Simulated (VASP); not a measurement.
Set up this calculation in VASP 6.6.1, as the native input.

```yaml
Task: relaxation of cell and atoms
Functional: PBE
Potentials_or_basis: VASP PAW PBE potentials, release 64 (H, Pt, C)
Cutoff: 600 eV
k_mesh: 6 × 6 × 6
Occupations: gaussian, width 0.1 eV
Spin: no spin polarisation
Dipole_correction: no
Further_INCAR_settings: ALGO = Normal; EDIFF = 1e-07; IBRION = 2; EDIFFG = -0.04; NSW = 90; ISIF = 3
```

The structure of H6PtC2 lies in POSCAR:

```
H6PtC2
1.0
    0.0000000000      2.9216059109      2.9216059109
    2.9216059109      0.0000000000      2.9216059109
    2.9216059109      2.9216059109      0.0000000000
H Pt C
6 1 2
Direct
    0.6857905786      0.3142094214      0.3142094214
    0.3142094214      0.6857905786      0.3142094214
    0.3142094214      0.6857905786      0.6857905786
    0.6857905786      0.3142094214      0.6857905786
    0.3142094214      0.3142094214      0.6857905786
    0.6857905786      0.6857905786      0.3142094214
    0.0000000000      0.0000000000      0.0000000000
    0.2500000000      0.2500000000      0.2500000000
    0.7500000000      0.7500000000      0.7500000000
```

The cell was generated, and may not be a known phase.

The input as run:

INCAR

```
PREC = Accurate
ENCUT = 600
EDIFF = 1E-7
ISMEAR = 0
SIGMA = 0.1
LREAL = False
LASPH = True
NELM = 120
ALGO = Normal
ISIF = 3
LWAVE = False
LCHARG = False
GGA = PE
IBRION = 2
NSW = 90
EDIFFG = -0.04
GGA_COMPAT = False
NELMIN = 4
```

KPOINTS

```
regular mesh
0
Gamma
  6 6 6
```

Potentials or basis: VASP PAW PBE potentials, release 64 (H, Pt, C).

Command:

```console
$ cat potpaw_PBE.64/H/POTCAR potpaw_PBE.64/Pt/POTCAR potpaw_PBE.64/C/POTCAR > POTCAR
$ mpirun -np 1 vasp_std > vasp.out
```

It gave:

The relaxed volume is 5.53 Å³/atom. The relaxed cell is a = 4.128 Å, b = 4.128 Å, c = 4.128 Å, α = 60.00°, β = 60.00°, γ = 60.00° and the space group after relaxing (to 0.1 Å) is Fm-3m (No. 225). The energy gained by relaxing is 0.1 meV/atom. The ionic steps are 2 and the pressure after relaxing is 0.1 GPa. The largest force after relaxing is 0.027 eV/Å and the band gap on the k mesh is zero (bands 12 and 13 overlap by 1.24 eV).

Caveat: spin-orbit coupling is left out, which moves the levels of the heavy elements.

Run time: 56 s on 1 thread of Intel Xeon 8481C, on a shared host, peak memory 0.21 GiB.
